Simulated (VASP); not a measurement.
A run of VASP 6.6.1 is set up as follows.

File INCAR:

```
PREC     = Accurate       # precision mode
ENCUT    = 520            # plane-wave cutoff, eV
EDIFF    = 1E-6           # SCF threshold, eV
ISMEAR   = 0              # smearing method
SIGMA    = 0.1            # smearing width, eV
LREAL    = False          # projectors in reciprocal space
LASPH    = True           # aspherical terms in the spheres
NELM     = 80             # most SCF steps
ALGO     = Fast           # electronic algorithm
ISIF     = 2              # what is computed and relaxed
LWAVE    = False          # write WAVECAR
LCHARG   = False          # write CHGCAR
GGA      = PE             # functional
NBANDS   = 41             # bands
```

The input KPOINTS:

```
regular mesh
0
Gamma
  8 8 8
```

Contents of POSCAR:

```
BeRh2
1.0
   -1.3625673108      1.3625673108     10.0275476935
    1.3625673108     -1.3625673108     10.0275476935
    1.3625673108      1.3625673108    -10.0275476935
Be Rh
2 4
Direct
    0.0000000000      0.0000000000      0.0000000000
    0.7500000000      0.2500000000      0.5000000000
    0.4305907228      0.4305907228      0.0000000000
    0.1805907228      0.6805907228      0.5000000000
    0.3194092772      0.8194092772      0.5000000000
    0.5694092772      0.5694092772      0.0000000000
```

Potentials or basis: VASP PAW PBE potentials, release 64 (Be, Rh_pv).

Launch:

```console
$ cat potpaw_PBE.64/Be/POTCAR potpaw_PBE.64/Rh_pv/POTCAR > POTCAR
$ mpirun -np 1 vasp_std > vasp.out
```

(1) Predict the pressure.

(2) Predict the band gap on the k mesh.

(3) Estimate the largest force.

Results:

(1) 0.0 GPa.

(2) zero (bands 32 and 33 overlap by 2.05 eV).

(3) 0.007 eV/Å.

Timing: the PBE single point behind this (6 atoms in its input) needed 27 min (wall time) on one MPI rank of AMD EPYC 9R45 (Zen 5). The host was shared, so the time is rough.
